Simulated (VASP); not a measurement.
# CsCmO2 (R-3m) in VASP: further runs, part 2 of 2

VASP 6.6.1. The steps go on from the part before.

## (3) Single point, PBE, collinear spin

This run uses another cell than the first one, of 20.62 Å³/atom.

INCAR

```
  ALGO = Normal
  EDIFF = 1E-6
  ENCUT = 520
  GGA = PE
  ISIF = 2
  ISMEAR = 0
  ISPIN = 2
  LASPH = True
  LCHARG = False
  LMAXMIX = 6
  LORBIT = 11
  LREAL = False
  LWAVE = False
  MAGMOM = 0 7 0 0
  NBANDS = 32
  NELM = 150
  PREC = Accurate
  SIGMA = 0.05
```

KPOINTS

```
k-points
0
Gamma
  6 6 6
```

POSCAR

```
CsCmO2
1.0
    1.8719904178      1.0807941716      6.7960395642
   -1.8719904178      1.0807941716      6.7960395642
    0.0000000000     -2.1615883433      6.7960395642
Cs Cm O
1 1 2
Direct
    0.5000000000      0.5000000000      0.5000000000
    0.0000000000      0.0000000000      0.0000000000
    0.2667000000      0.2667000000      0.2667000000
    0.7333000000      0.7333000000      0.7333000000
```

Potentials or basis: VASP PAW PBE potentials, release 64 (Cs_sv, Cm, O).

Command:

```
$ cat potpaw_PBE.64/Cs_sv/POTCAR potpaw_PBE.64/Cm/POTCAR potpaw_PBE.64/O/POTCAR > POTCAR
$ mpirun -np 1 vasp_std > vasp.out
```

OUTCAR:

```text
EDIFF = 1E-6
   ENCUT = 520
   GGA = PE
   ISIF = 2
   ISMEAR = 0
   ISPIN = 2
   LASPH = True
   LORBIT = 11
   LREAL = False
   NELM = 150
   PREC = Accurate

 ion  position               nearest neighbor table
   1  0.500  0.500  0.500-
   2  0.000  0.000  0.000-   4 2.55   4 2.55   3 2.55   3 2.55   4 2.55   3 2.55
   3  0.267  0.267  0.267-   2 2.55   2 2.55   2 2.55
   4  0.733  0.733  0.733-   2 2.55   2 2.55   2 2.55

  LATTYP: Found a trigonal (rhomboedric) cell.
 ALAT       =     7.1315228334
 COS(alpha) =     0.8621925539

  Lattice vectors:

 A1 = (   1.8719904178,   1.0807941716,   6.7960395642)
 A2 = (  -1.8719904178,   1.0807941716,   6.7960395642)
 A3 = (   0.0000000000,  -2.1615883433,   6.7960395642)

Analysis of symmetry for initial positions (statically):
=====================================================================
 Subroutine PRICEL returns:
 Original cell was already a primitive cell.

 Routine SETGRP: Setting up the symmetry group for a
 trigonal (rhombohedral) supercell.

 Subroutine GETGRP returns: Found 12 space group operations
 (whereof 12 operations were pure point group operations)
 out of a pool of 12 trial point group operations.

The static configuration has the point symmetry D_3d.

Analysis of symmetry for dynamics (positions and initial velocities):
=====================================================================
 Subroutine PRICEL returns:
 Original cell was already a primitive cell.

 Routine SETGRP: Setting up the symmetry group for a
 trigonal (rhombohedral) supercell.

 Subroutine GETGRP returns: Found 12 space group operations
 (whereof 12 operations were pure point group operations)
 out of a pool of 12 trial point group operations.

The dynamic configuration has the point symmetry D_3d.

Analysis of structural, dynamic, and magnetic symmetry:
=====================================================================
 Subroutine PRICEL returns:
 Original cell was already a primitive cell.

 Routine SETGRP: Setting up the symmetry group for a
 trigonal (rhombohedral) supercell.

 Subroutine GETGRP returns: Found 12 space group operations
 (whereof 12 operations were pure point group operations)
 out of a pool of 12 trial point group operations.

The overall configuration has the point symmetry D_3d.

 Subroutine INISYM returns: Found 12 space group operations
 (whereof 12 operations are pure point group operations),
 and found     1 'primitive' translations

----------------------------------------------------------------------------------------

                                     Primitive cell

  volume of cell :      82.5000

  direct lattice vectors                    reciprocal lattice vectors
     1.871990418  1.080794172  6.796039564     0.267095384  0.154207592  0.049048174
    -1.871990418  1.080794172  6.796039564    -0.267095384  0.154207592  0.049048174
     0.000000000 -2.161588343  6.796039564     0.000000000 -0.308415184  0.049048174

  length of vectors
     7.131522833  7.131522833  7.131522833     0.312290969  0.312290969  0.312290969

  position of ions in fractional coordinates (direct lattice)
     0.500000000  0.500000000  0.500000000
     0.000000000  0.000000000  0.000000000
     0.266700000  0.266700000  0.266700000
[... 83 lines left out ...]
   NSW    =      0    number of steps for IOM
   IBRION =     -1    ionic relax: 0-MD 1-quasi-New 2-CG
   NFREE  =      0    steps in history (QN), initial steepest desc. (CG)
   ISIF   =      2    stress and relaxation
   ISYM   =      2    0-nonsym 1-usesym 2-fastsym
   POTIM  = 0.5000    time-step for ionic-motion
   TEBEG  =    0.0;   TEEND  =   0.0 temperature during run
   PSTRESS=    0.0 pullay stress
   NELECT =      39.0000    total number of electrons
   NUPDOWN=      -1.0000    fix difference up-down
   EMIN   =  10.00;   EMAX   =-10.00  energy-range for DOS
   EFERMI =   0.00;   METHOD = LEGACY
   ISMEAR =     0;   SIGMA  =   0.05  broadening in eV -4-tet -1-fermi 0-gaus
   EFERMI_NEDOS =   21; number of points for ismear=-14 and -15
   IALGO  =     38    algorithm
   IMIX   =      4    mixing-type and parameters
     AMIX     =   0.40;   BMIX     =  1.00
     AMIX_MAG =   1.60;   BMIX_MAG =  1.00
  volume/ion in A,a.u.               =      20.62       139.18
  Fermi-wavevector in a.u.,A,eV,Ry     =   1.275298  2.409964 22.128321  1.626386
  Thomas-Fermi vector in A             =   2.408018
   LORBIT       =     11    0 simple, 1 ext, 2 COOP (PROOUT), +10 PAW based schemes
   GGA     = PE    functional components
   LHFCALC =     F    Hartree Fock is set to
   AEXX    =    0.0000 exact exchange contribution
   IVDW    =     0    specifies the selected vdW correction
   LEPSILON=     F    determine dielectric tensor
   LRPA    =     F    only Hartree local field effects (RPA)
 spin polarized calculation
 Gauss-broadening in eV      SIGMA  =   0.05
  energy-cutoff  :      520.00
  volume of cell :       82.50
 maximum number of plane-waves:      2235
 NGX is ok and might be reduce to    54
   NGX = 27   NGY = 27   NGZ = 27

 number of electron      39.0000000 magnetization       7.0000001

 Free energy of the ion-electron system (eV)
  ---------------------------------------------------
  ext. energy  EPLUGINS =         0.00000000
  ---------------------------------------------------
  free energy    TOTEN  =       -37.57165359 eV

  energy without entropy =      -37.57165359  energy(sigma->0) =      -37.57165359

 E-fermi :   5.0285     XC(G=0): -10.1127

 val. band max:        4.6804727518   @ k =   0.0000   0.0000   0.0000
 cond. band min:       6.3658336325   @ k =   0.5000   0.5000   0.0000
 fundamental gap:      1.6853608807
 Fermi energy:         5.0284874597

 spin component 1

 k-point     1 :       0.0000    0.0000    0.0000
  band No.  band energies     occupation
      1     -46.1286      1.00000
      2     -16.4217      1.00000
      3     -16.3071      1.00000
      4     -15.6630      1.00000
      5     -15.6630      1.00000
      6     -11.5698      1.00000
[... 805 lines left out ...]
     30      12.1563      0.00000
     31      13.1975      0.00000

 [... further k-points ...]

 spin component 2

 k-point     1 :       0.0000    0.0000    0.0000
  band No.  band energies     occupation
      1     -42.3896      1.00000
      2     -16.4163      1.00000
      3     -14.0549      1.00000
      4     -12.9198      1.00000
      5     -12.9198      1.00000
      6     -11.5523      1.00000
[... 805 lines left out ...]
     30      13.0066      0.00000
     31      13.5762      0.00000

 [... further k-points ...]

 [bands above 31 left out]

------------------------ aborting loop because EDIFF is reached ----------------------------------------

  FORCE on cell =-STRESS in cart. coord.  units (eV):
  Direction    XX          YY          ZZ          XY          YZ          ZX
  --------------------------------------------------------------------------------------
  -------------------------------------------------------------------------------------
  Total       -2.7548972     -2.7548972     -1.3212581      0.0000000      0.0000000      0.0000000
  in kB      -53.5010389    -53.5010389    -25.6592816      0.0000000      0.0000000      0.0000000
  external PRESSURE =     -44.2204532 kB  Pullay stress =       0.0000000 kB

 VOLUME and BASIS-vectors are now :
 -----------------------------------------------------------------------------
  energy-cutoff  :      520.00
  volume of cell :       82.50
      direct lattice vectors                 reciprocal lattice vectors
     1.871990418  1.080794172  6.796039564     0.267095384  0.154207592  0.049048174
    -1.871990418  1.080794172  6.796039564    -0.267095384  0.154207592  0.049048174
     0.000000000 -2.161588343  6.796039564     0.000000000 -0.308415184  0.049048174

 POSITION                                       TOTAL-FORCE (eV/Angst)
 -----------------------------------------------------------------------------------
      0.00000     -0.00000     10.19406         0.000000     -0.000000      0.000000
      0.00000      0.00000      0.00000         0.000000     -0.000000      0.000000
      0.00000     -0.00000      5.43751         0.000000     -0.000000      2.101757
      0.00000     -0.00000     14.95061         0.000000      0.000000     -2.101757
 -----------------------------------------------------------------------------------
    total drift:                                0.000000      0.000000      0.000000

  FREE ENERGIE OF THE ION-ELECTRON SYSTEM (eV)
  ---------------------------------------------------
  free  energy   TOTEN  =       -37.5716535922 eV

  energy  without entropy=      -37.5716535922  energy(sigma->0) =      -37.57165359

 total charge

# of ion       s       p       d       f       tot
--------------------------------------------------
    1        1.842   4.712   0.072   0.000   6.626
    2        2.135   6.276   0.552   7.061  16.025
    3        1.561   3.361   0.000   0.000   4.922
    4        1.561   3.361   0.000   0.000   4.922
--------------------------------------------------
tot          7.099  17.710   0.624   7.061  32.495

 magnetization (x)

# of ion       s       p       d       f       tot
--------------------------------------------------
    1        0.000   0.002   0.003   0.000   0.006
    2        0.020  -0.114   0.087   6.730   6.723
    3        0.000  -0.011   0.000   0.000  -0.011
    4        0.000  -0.011   0.000   0.000  -0.011
--------------------------------------------------
tot          0.020  -0.134   0.090   6.730   6.706
```

OSZICAR:

```text
N       E                     dE             d eps       ncg     rms          rms(c)
DAV:   1     0.370796614252E+03    0.37080E+03   -0.17285E+04  4104   0.142E+03
DAV:   2     0.233844165426E+02   -0.34741E+03   -0.32109E+03  4520   0.358E+02
DAV:   3    -0.379613935824E+02   -0.61346E+02   -0.57742E+02  4968   0.136E+02
DAV:   4    -0.410687843181E+02   -0.31074E+01   -0.30942E+01  6296   0.294E+01
DAV:   5    -0.411254316801E+02   -0.56647E-01   -0.56617E-01  5480   0.337E+00    0.268E+01
DAV:   6    -0.372136352443E+02    0.39118E+01   -0.15588E+01  5624   0.269E+01    0.219E+01
DAV:   7    -0.375624593274E+02   -0.34882E+00   -0.34937E+00  5712   0.238E+01    0.171E+01
DAV:   8    -0.375044887757E+02    0.57971E-01   -0.56161E-01  6168   0.687E+00    0.105E+01
DAV:   9    -0.375658953079E+02   -0.61407E-01   -0.13199E-01  5384   0.255E+00    0.320E+00
DAV:  10    -0.375703499921E+02   -0.44547E-02   -0.20597E-02  5520   0.103E+00    0.466E-01
DAV:  11    -0.375708455229E+02   -0.49553E-03   -0.29458E-03  6808   0.334E-01    0.160E-01
DAV:  12    -0.375713972203E+02   -0.55170E-03   -0.14384E-03  7256   0.166E-01    0.115E-01
DAV:  13    -0.375715364603E+02   -0.13924E-03   -0.19651E-04  6384   0.826E-02    0.717E-02
DAV:  14    -0.375716407722E+02   -0.10431E-03   -0.12757E-04  5592   0.958E-02    0.872E-02
DAV:  15    -0.375716542678E+02   -0.13496E-04   -0.28641E-05  6112   0.304E-02    0.256E-02
DAV:  16    -0.375716535922E+02    0.67559E-06   -0.23241E-06  5088   0.916E-03
   1 F= -.37571654E+02 E0= -.37571654E+02  d E =-.595963E-25  mag=     7.0000
```

stdout:

```text
POSCAR found type information on POSCAR CsCmO
 POSCAR found :  3 types and       4 ions
 scaLAPACK will be used
 LDA part: xc-table for (Slater+PW92), standard interpolation
 POSCAR, INCAR and KPOINTS ok, starting setup
 FFT: planning ... GRIDC
 FFT: planning ... GRID_SOFT
 FFT: planning ... GRID
 WAVECAR not read
 entering main loop
```

Wall time 7.8 min (1 thread of AMD EPYC 9R45 (Zen 5), shared host); peak memory 0.59 GiB.

What came out:

```
Free energy                                           : -37.5717 eV
Pressure                                              : -4.4 GPa
Largest force                                         : 2.102 eV/Å
Band gap on the k mesh                                : 1.69 eV (least direct gap 1.97 eV)
Net moment                                            : 7.00 μB per cell
Site moments                                          : Cs +0.01; Cm +6.72; O -0.01 μB
Valence electrons inside the program's atomic spheres : Cs 6.63; Cm 16.02; O 4.92
```

Forces in eV/Å, atoms in the order of the input:
```
Cs   0.000  0.000  0.000
Cm   0.000  0.000  0.000
O    0.000  0.000  2.102
O    0.000  0.000 -2.102
```

Caveat: the magnetic or orbital state may not be the lowest; the cell stands under tension; spin-orbit coupling is left out, which moves the levels of the heavy elements; forces of over 1 eV/Å act on the atoms, so gaps and moduli don't describe the material at rest. A k mesh can miss the band edges.
